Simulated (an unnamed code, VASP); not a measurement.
**Ti3Al: VASP beside the unnamed code**

Contents of INCAR:

```
PREC     = Accurate       # precision mode
ENCUT    = 520            # plane-wave cutoff, eV
EDIFF    = 1E-6           # SCF threshold, eV
ISMEAR   = 0              # smearing method
SIGMA    = 0.15           # smearing width, eV
LREAL    = False          # projectors in reciprocal space
LASPH    = True           # aspherical terms in the spheres
NELM     = 100            # most SCF steps
ALGO     = Fast           # electronic algorithm
ISIF     = 2              # what is computed and relaxed
LWAVE    = False          # write WAVECAR
LCHARG   = False          # write CHGCAR
GGA      = PE             # functional
NBANDS   = 28             # bands
```

File KPOINTS:

```
Automatic mesh
0
Gamma
  15 15 6
```

File POSCAR:

```
Ti3Al
1.0
    2.9297375378      0.0000000000      0.0000000000
   -1.4648687689      2.5372271341      0.0000000000
    0.0000000000      0.0000000000      9.2315308735
Ti Al
3 1
Direct
    0.5956968335      0.4221310594      0.0000000000
    0.3557411939      0.6386298660      0.7504575700
    0.3557411939      0.6386298660      0.2495424300
    0.7130657584      0.2752786127      0.5000000000
```

Input for the unnamed code:

```yaml
crystal:
  lattice:
    - [2.9297375378, 0.0, 0.0]
    - [-1.4648687689, 2.5372271341, 0.0]
    - [0.0, 0.0, 9.2315308735]
  atoms:
    - { symbol: Ti, position: [0.5956968335, 0.4221310594, 0.0] }
    - { symbol: Ti, position: [0.3557411939, 0.638629866, 0.75045757] }
    - { symbol: Ti, position: [0.3557411939, 0.638629866, 0.24954243] }
    - { symbol: Al, position: [0.7130657584, 0.2752786127, 0.5] }
basis:
  ecutwfc: 520.0
kpoints:
  mp_grid: { grid: [15, 15, 6] }
hamiltonian:
  xc: pbe
  pseudopotentials: { kind: paw, paw: { folder: soft_1 } }
scf:
  occupations: { method: gaussian, width: 0.15 }
output:
  forces: true
  stress: true
  eigenvalues: true
```

Change from the starting cell: mode 4 frozen in at -0.338 Å and mode 5 at +0.225 Å (largest displacements).

Alike in both runs: task single point; functional PBE; k mesh 15 × 15 × 6; occupations gaussian, width 0.15 eV; no spin polarisation.

|  | VASP | unnamed code |
| --- | --- | --- |
| version | VASP 6.6.1 | unnamed code |
| potentials or method | VASP PAW PBE potentials, release 64 (Ti_sv, Al) | scalar-relativistic, plane waves, PAW |
| plane-wave cutoff (eV) | 520 | 520 |
| valence electrons in the cell | 39 | 39 |

The unnamed code gave:

| Property | Result |
| --- | --- |
| gap on the k mesh at the Fermi level (eV) | none |
| pressure (GPa) | -0.5 |
| traceless stress, the component that is largest in VASP (GPa) | -1.67 |
| rms of the force components (eV/Å) | 0.320 |

What did VASP give for the same quantities?

gap on the k mesh at the Fermi level (eV): none; pressure (GPa): -0.7; traceless stress, the component that is largest in VASP (GPa): -1.66; rms of the force components (eV/Å): 0.322.

Atom by atom the forces differ by 0.002 eV/Å (rms over components). A gap of «none» marks a metal or a gap that the smearing closes.

How long it took:

|  | VASP | unnamed code |
| --- | --- | --- |
| wall time | not given | 71 s |
| run on | 1 core | 2 threads |
| processor | AMD EPYC 9R45 (Zen 5) | Arm Neoverse N1 |
| launch command | `mpirun -np 1 vasp_std > vasp.out` | `dft run input.yaml --threads 2 --pin off --max-ram 4096MiB --backend cpu --events-out ev --progress --plain --runs-dir out` |

Each run was timed once on a shared host, so it is rough. A time includes anything else that the run computed. The unnamed code was a development build.
